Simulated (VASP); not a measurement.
Runs of VASP 6.6.1 on CuO. Symmetry: F-43m, No. 216, cubic system. Conventional cell: a = 4.450 Å, b = 4.450 Å, c = 4.450 Å, α = 90.00°, β = 90.00°, γ = 90.00°. Cu (site symmetry -43m) has 4 O at 1.93 Å within 2.6 Å. Within 2.6 Å of O (site symmetry -43m) lie 4 Cu at 1.93 Å. 

| k mesh | smearing | gap on the mesh (eV) | pressure (GPa) | moment (μB) |
| --- | --- | --- | --- | --- |
| 6 × 6 × 4 | methfessel-paxton 0.001 eV | none | 3.0 | 1.40 |
| 6 × 6 × 4 | gaussian 0.025 eV | none | 3.0 | 1.40 |
| 6 × 6 × 4 | gaussian 0.0325 eV | none | 3.0 | 1.40 |
| 6 × 6 × 4, shifted | gaussian 0.0325 eV | none | 1.9 | (a) |

Alike in all rows: task single point; level r2SCAN; potentials or basis VASP PAW PBE potentials, release 64 (Cu, O); spin collinear; cell as given; cutoff (eV) 660.

**Question.** Fill in the values left out.

**Answer.** (a) 0.00.

Caveats: the PAW data sets were made with another functional, which shifts forces and pressure a little; semilocal functionals often make such compounds metallic where correlation or magnetic order opens a gap, which also shifts bond lengths.

A gap of «none» marks levels without a gap at the run's occupations.

Time and hardware: 4 timed runs behind this (r2SCAN single point; inputs of 4 atoms) needed 9 to 34 min of wall time each, on one MPI rank of virtual AMD Turin. Launch command: `mpirun -np 1 vasp_std > vasp.out`. The hosts were shared, so the times are rough.
